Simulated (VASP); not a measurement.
Input of a VASP 6.6.1 run:

Contents of INCAR:

```
ALGO = Fast
EDIFF = 1E-6
ENCUT = 520
GGA = PE
ISIF = 2
ISMEAR = 0
LASPH = T
LCHARG = F
LREAL = F
LWAVE = F
NBANDS = 18
NELM = 80
PREC = Accurate
SIGMA = 0.1
```

The input KPOINTS:

```
k-points
0
Gamma
  12 12 12
```

The input POSCAR:

```
Be
1.0
    3.0003643729      1.7322611617      2.1020825780
   -3.0003643729      1.7322611617      2.1020825780
    0.0000000000     -3.4645223734      2.1020825368
Be
8
Direct
    0.8074666587      0.1925333413      0.5000000000
    0.6955903690      0.3044096310      0.0000000000
    0.2539251852      0.2539251852      0.2539251852
    0.1925333413      0.5000000000      0.8074666587
    0.5000000000      0.8074666587      0.1925333413
    0.7460748148      0.7460748148      0.7460748148
    0.0000000000      0.6955903690      0.3044096310
    0.3044096310      0.0000000000      0.6955903690
```

Potentials or basis: VASP PAW PBE potentials, release 64 (Be).

Run with:

```console
$ cat potpaw_PBE.64/Be/POTCAR > POTCAR
$ mpirun -np 1 vasp_std > vasp.out
```

(1) Estimate the band gap on the k mesh.

(2) Predict the pressure.

Answers

(1) zero (bands 8 and 9 overlap by 3.12 eV).

(2) 0.2 GPa.

Time and hardware: the PBE single point behind this (8 atoms in its input) took 4.8 min (wall time) on one MPI rank of Intel Xeon 8259CL. The host was shared with other jobs, which can slow a run.
